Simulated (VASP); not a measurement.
# In2Ge2O3 (P6/mmm) in VASP: single point with PBE

Aim: the single point of In2Ge2O3 with PBE.

All numbers are computed with VASP 6.6.1; they aren't measurements. Logs are shortened: lines on timing, memory, paths and dates and some standing lists are left out, and cuts for length are marked.

## 1. The cell of the first run

The structure is hexagonal, space group P6/mmm (No. 191). Conventional cell: a = 4.233 Å, b = 4.233 Å, c = 10.844 Å, α = 90.00°, β = 90.00°, γ = 120.00°. In (site symmetry 6mm) has 2 Ge at 2.70 to 2.72 Å and 6 O at 3.44 Å within 3.6 Å. Within 3.6 Å of Ge (site symmetry 6/mmm) lie 2 In at 2.70 Å. Ge (site symmetry 6/mmm) has 6 O at 2.12 Å and 2 In at 2.72 Å within 2.8 Å. O (site symmetry mmm) has 2 Ge at 2.12 Å and 4 O at 2.12 Å within 2.8 Å.

The cell was generated, and may not be a known phase.

## 2. Single point, PBE

Contents of INCAR:

```
PREC = Accurate
ENCUT = 600
EDIFF = 1E-6
ISMEAR = 0
SIGMA = 0.15
LREAL = F
LASPH = T
NELM = 120
ALGO = Normal
ISIF = 2
LWAVE = F
LCHARG = T
GGA = PE
LELF = T
LVHAR = T
NBANDS = 45
GGA_COMPAT = F
```

Contents of KPOINTS:

```
Automatic mesh
0
Gamma
  3 3 2
```

Contents of POSCAR:

```
In2Ge2O3
1.0
    4.2332913484      0.0000000000      0.0000000000
   -2.1166456742      3.6661378494      0.0000000000
    0.0000000000      0.0000000000     10.8444021433
In Ge O
2 2 3
Direct
    0.0000000000      0.0000000000      0.7506237044
    0.0000000000      0.0000000000      0.2493762956
    0.0000000000      0.0000000000      0.0000000000
    0.0000000000      0.0000000000      0.5000000000
    0.5000000000      0.0000000000      0.5000000000
    0.0000000000      0.5000000000      0.5000000000
    0.5000000000      0.5000000000      0.5000000000
```

Potentials or basis: VASP PAW PBE potentials, release 64 (In_d, Ge_d, O).

The run is started by

```bash
cat potpaw_PBE.64/In_d/POTCAR potpaw_PBE.64/Ge_d/POTCAR potpaw_PBE.64/O/POTCAR > POTCAR
mpirun -np 1 vasp_std > vasp.out
```

OUTCAR:

```text
PREC = Accurate
   ENCUT = 600
   EDIFF = 1E-6
   ISMEAR = 0
   LREAL = F
   LASPH = T
   NELM = 120
   ISIF = 2
   GGA = PE

 ion  position               nearest neighbor table
   1  0.000  0.000  0.751-   3 2.70   4 2.72
   2  0.000  0.000  0.249-   3 2.70   4 2.72
   3  0.000  0.000  0.000-   1 2.70   2 2.70
   4  0.000  0.000  0.500-   5 2.12   5 2.12   7 2.12   6 2.12   6 2.12   7 2.12   1 2.72   2 2.72

   5  0.500  0.000  0.500-   4 2.12   4 2.12
   6  0.000  0.500  0.500-   4 2.12   4 2.12
   7  0.500  0.500  0.500-   4 2.12   4 2.12

  LATTYP: Found a hexagonal cell.
 ALAT       =     4.2332913484
 C/A-ratio  =     2.5616952038

  Lattice vectors:

 A1 = (   4.2332913484,   0.0000000000,   0.0000000000)
 A2 = (  -2.1166456742,   3.6661378494,   0.0000000000)
 A3 = (   0.0000000000,   0.0000000000,  10.8444021433)

Analysis of symmetry for initial positions (statically):
=====================================================================
 Subroutine PRICEL returns:
 Original cell was already a primitive cell.

 Routine SETGRP: Setting up the symmetry group for a
 hexagonal supercell.

 Subroutine GETGRP returns: Found 24 space group operations
 (whereof 24 operations were pure point group operations)
 out of a pool of 24 trial point group operations.

The static configuration has the point symmetry D_6h.

Analysis of symmetry for dynamics (positions and initial velocities):
=====================================================================
 Subroutine PRICEL returns:
 Original cell was already a primitive cell.

 Routine SETGRP: Setting up the symmetry group for a
 hexagonal supercell.

 Subroutine GETGRP returns: Found 24 space group operations
 (whereof 24 operations were pure point group operations)
 out of a pool of 24 trial point group operations.

The dynamic configuration has the point symmetry D_6h.

 Subroutine INISYM returns: Found 24 space group operations
 (whereof 24 operations are pure point group operations),
 and found     1 'primitive' translations

----------------------------------------------------------------------------------------

                                     Primitive cell

  volume of cell :     168.3033

  direct lattice vectors                    reciprocal lattice vectors
     4.233291348  0.000000000  0.000000000     0.236222815  0.136383306  0.000000000
    -2.116645674  3.666137849  0.000000000     0.000000000  0.272766612  0.000000000
     0.000000000  0.000000000 10.844402143     0.000000000  0.000000000  0.092213474

  length of vectors
     4.233291348  4.233291348 10.844402143     0.272766612  0.272766612  0.092213474

  position of ions in fractional coordinates (direct lattice)
     0.000000000  0.000000000  0.750623704
     0.000000000  0.000000000  0.249376296
     0.000000000  0.000000000  0.000000000
     0.000000000  0.000000000  0.500000000
     0.500000000  0.000000000  0.500000000
     0.000000000  0.500000000  0.500000000
     0.500000000  0.500000000  0.500000000

  ion indices of the primitive-cell ions
   primitive index   ion index
                 1           1
                 2           2
                 3           3
                 4           4
                 5           5
                 6           6
                 7           7

----------------------------------------------------------------------------------------

 KPOINTS: Automatic mesh

Automatic generation of k-mesh.
 Grid dimensions read from file:
 generate k-points for:    3    3    2

 Generating k-lattice:

  Cartesian coordinates                     Fractional coordinates (reciprocal lattice)
     0.078740938  0.045461102  0.000000000     0.333333333  0.000000000  0.000000000
     0.000000000  0.090922204  0.000000000     0.000000000  0.333333333  0.000000000
     0.000000000  0.000000000  0.046106737     0.000000000  0.000000000  0.500000000

  Length of vectors
     0.090922204  0.090922204  0.046106737

  Shift w.r.t. Gamma in fractional coordinates (k-lattice)
     0.000000000  0.000000000  0.000000000

 Subroutine IBZKPT returns following result:
 ===========================================

 Found      6 irreducible k-points:

 Following reciprocal coordinates:
            Coordinates               Weight
  0.000000  0.000000  0.000000      1.000000
  0.333333 -0.000000  0.000000      6.000000
  0.333333  0.333333  0.000000      2.000000
  0.000000  0.000000  0.500000      1.000000
  0.333333 -0.000000  0.500000      6.000000
  0.333333  0.333333  0.500000      2.000000
   k-points           NKPTS =      6   k-points in BZ     NKDIM =      6   number of bands    NBANDS=     45
   number of dos      NEDOS =    301   number of ions     NIONS =      7
   total plane-waves  NPLWV = 116640
   dimension x,y,z NGX =    36 NGY =   36 NGZ =   90
   dimension x,y,z NGXF=    72 NGYF=   72 NGZF=  180
   ions per type =               2   2   3
   NGX,Y,Z   is equivalent  to a cutoff of  14.14, 14.14, 13.80 a.u.
   NGXF,Y,Z  is equivalent  to a cutoff of  28.28, 28.28, 27.59 a.u.
 SYSTEM =  unknown system
   PREC   = accura    normal or accurate (medium, high low for compatibility)
   ISTART =      0    job   : 0-new  1-cont  2-samecut
   ICHARG =      2    charge: 1-file 2-atom 10-const
   ISPIN  =      1    spin polarized calculation?
   LNONCOLLINEAR =      F non collinear calculations
   LSORBIT =      F    spin-orbit coupling
   LASPH  =      T    aspherical Exc in radial PAW
   ENCUT  =  600.0 eV  44.10 Ry    6.64 a.u.   8.45  8.45 21.66*2*pi/ulx,y,z
   NELM   =    120;   NELMIN=  2; NELMDL= -5     # of ELM steps
   EDIFF  = 0.1E-05   stopping-criterion for ELM
   LREAL  =      F    real-space projection
   EDIFFG = 0.1E-04   stopping-criterion for IOM
   NSW    =      0    number of steps for IOM
   IBRION =     -1    ionic relax: 0-MD 1-quasi-New 2-CG
   NFREE  =      0    steps in history (QN), initial steepest desc. (CG)
   ISIF   =      2    stress and relaxation
   ISYM   =      2    0-nonsym 1-usesym 2-fastsym
   POTIM  = 0.5000    time-step for ionic-motion
   TEBEG  =    0.0;   TEEND  =   0.0 temperature during run
   PSTRESS=    0.0 pullay stress
   NELECT =      72.0000    total number of electrons
   NUPDOWN=      -1.0000    fix difference up-down
   EMIN   =  10.00;   EMAX   =-10.00  energy-range for DOS
   EFERMI =   0.00;   METHOD = LEGACY
   ISMEAR =     0;   SIGMA  =   0.15  broadening in eV -4-tet -1-fermi 0-gaus
   EFERMI_NEDOS =   21; number of points for ismear=-14 and -15
   IALGO  =     38    algorithm
   IMIX   =      4    mixing-type and parameters
     AMIX     =   0.40;   BMIX     =  1.00
     AMIX_MAG =   1.60;   BMIX_MAG =  1.00
  volume/ion in A,a.u.               =      24.04       162.25
  Fermi-wavevector in a.u.,A,eV,Ry     =   1.233544  2.331061 20.703059  1.521632
  Thomas-Fermi vector in A             =   2.368270
   LORBIT       =      0    0 simple, 1 ext, 2 COOP (PROOUT), +10 PAW based schemes
   GGA     = PE    functional components
   LHFCALC =     F    Hartree Fock is set to
   AEXX    =    0.0000 exact exchange contribution
   IVDW    =     0    specifies the selected vdW correction
   LEPSILON=     F    determine dielectric tensor
   LRPA    =     F    only Hartree local field effects (RPA)
 non-spin polarized calculation
 Gauss-broadening in eV      SIGMA  =   0.15
  energy-cutoff  :      600.00
  volume of cell :      168.30
 maximum number of plane-waves:      5677
 NGX is ok and might be reduce to    36

 number of electron      72.0000012 magnetization

 Free energy of the ion-electron system (eV)
  ---------------------------------------------------
  ext. energy  EPLUGINS =         0.00000000
  ---------------------------------------------------
  free energy    TOTEN  =       -25.22194258 eV

  energy without entropy =      -25.20239200  energy(sigma->0) =      -25.21216729

 E-fermi :   2.9430     XC(G=0):  -8.6468

 val. band max:        2.9371697678   @ k =   0.0000   0.0000   0.5000
 cond. band min:       3.0434309349   @ k =   0.0000   0.0000   0.5000
 fundamental gap:      0.1062611671
 Fermi energy:         2.9429874732

 k-point     1 :       0.0000    0.0000    0.0000
  band No.  band energies     occupation
      1     -21.8803      2.00000
      2     -21.8468      2.00000
      3     -21.8468      2.00000
      4     -21.8108      2.00000
      5     -21.8108      2.00000
      6     -21.7894      2.00000
[... 37 lines left out ...]
     44       7.8529      0.00000
     45       8.1896      0.00000

 k-point     2 :       0.3333   -0.0000    0.0000
  band No.  band energies     occupation
      1     -21.8622      2.00000
      2     -21.8467      2.00000
      3     -21.8452      2.00000
      4     -21.8065      2.00000
      5     -21.7899      2.00000
      6     -21.7894      2.00000
[... 37 lines left out ...]
     44       7.2159      0.00000
     45       7.8395      0.00000

 k-point     3 :       0.3333    0.3333    0.0000
  band No.  band energies     occupation
      1     -21.8499      2.00000
      2     -21.8455      2.00000
      3     -21.8455      2.00000
      4     -21.7922      2.00000
      5     -21.7922      2.00000
      6     -21.7898      2.00000
[... 37 lines left out ...]
     44       7.4800      0.00000
     45       8.9065      0.00000

 k-point     4 :       0.0000    0.0000    0.5000
  band No.  band energies     occupation
      1     -21.8802      2.00000
      2     -21.8468      2.00000
      3     -21.8468      2.00000
      4     -21.8108      2.00000
      5     -21.8108      2.00000
      6     -21.7894      2.00000
[... 37 lines left out ...]
     44       7.9767      0.00000
     45       7.9767      0.00000

 k-point     5 :       0.3333   -0.0000    0.5000
  band No.  band energies     occupation
      1     -21.8621      2.00000
      2     -21.8467      2.00000
      3     -21.8452      2.00000
      4     -21.8065      2.00000
      5     -21.7897      2.00000
      6     -21.7895      2.00000
[... 37 lines left out ...]
     44       7.2782      0.00000
     45       8.1292      0.00000

 k-point     6 :       0.3333    0.3333    0.5000
  band No.  band energies     occupation
      1     -21.8498      2.00000
      2     -21.8455      2.00000
      3     -21.8455      2.00000
      4     -21.7922      2.00000
      5     -21.7922      2.00000
      6     -21.7897      2.00000
[... 37 lines left out ...]
     44       5.8038      0.00000
     45       9.0247      0.00000

------------------------ aborting loop because EDIFF is reached ----------------------------------------

  FORCE on cell =-STRESS in cart. coord.  units (eV):
  Direction    XX          YY          ZZ          XY          YZ          ZX
  --------------------------------------------------------------------------------------
  -------------------------------------------------------------------------------------
  Total        0.0059474      0.0059474      0.1386053      0.0000000      0.0000000      0.0000000
  in kB        0.0566169      0.0566169      1.3194648      0.0000000      0.0000000      0.0000000
  external PRESSURE =       0.4775662 kB  Pullay stress =       0.0000000 kB

 VOLUME and BASIS-vectors are now :
 -----------------------------------------------------------------------------
  energy-cutoff  :      600.00
  volume of cell :      168.30
      direct lattice vectors                 reciprocal lattice vectors
     4.233291348  0.000000000  0.000000000     0.236222815  0.136383306  0.000000000
    -2.116645674  3.666137849  0.000000000     0.000000000  0.272766612  0.000000000
     0.000000000  0.000000000 10.844402143     0.000000000  0.000000000  0.092213474

 POSITION                                       TOTAL-FORCE (eV/Angst)
 -----------------------------------------------------------------------------------
      0.00000      0.00000      8.14007         0.000000      0.000000     -0.048683
      0.00000      0.00000      2.70434         0.000000     -0.000000      0.048683
      0.00000      0.00000      0.00000        -0.000000      0.000000      0.000000
      0.00000      0.00000      5.42220        -0.000000      0.000000      0.000000
      2.11665      0.00000      5.42220        -0.000000      0.000000      0.000000
     -1.05832      1.83307      5.42220        -0.000000      0.000000      0.000000
      1.05832      1.83307      5.42220        -0.000000      0.000000      0.000000
 -----------------------------------------------------------------------------------
    total drift:                                0.000000     -0.000000      0.000000

  FREE ENERGIE OF THE ION-ELECTRON SYSTEM (eV)
  ---------------------------------------------------
  free  energy   TOTEN  =       -25.2219425812 eV

  energy  without entropy=      -25.2023920005  energy(sigma->0) =      -25.21216729
```

Run time: 1.9 min. Hardware: 1 thread of Intel Xeon 8481C, shared host; peak memory 0.36 GiB.

Results:

```
Free energy            : -25.2219 eV
Pressure               : 0.0 GPa
Largest force          : 0.049 eV/Å
Band gap on the k mesh : zero (bands 36 and 37 overlap by 2.07 eV)
```

Forces on the atoms (eV/Å):
```
In   0.000  0.000 -0.049
In   0.000  0.000  0.049
Ge   0.000  0.000  0.000
Ge   0.000  0.000  0.000
O    0.000  0.000  0.000
O    0.000  0.000  0.000
O    0.000  0.000  0.000
```

Caveat: the k points lie up to 0.57 Å⁻¹ apart, too coarse for converged energies and pressures of a metal; spin-orbit coupling is left out, which moves the levels of the heavy elements.

The gap in the log of VASP goes by the Fermi energy; the results here count the filled bands.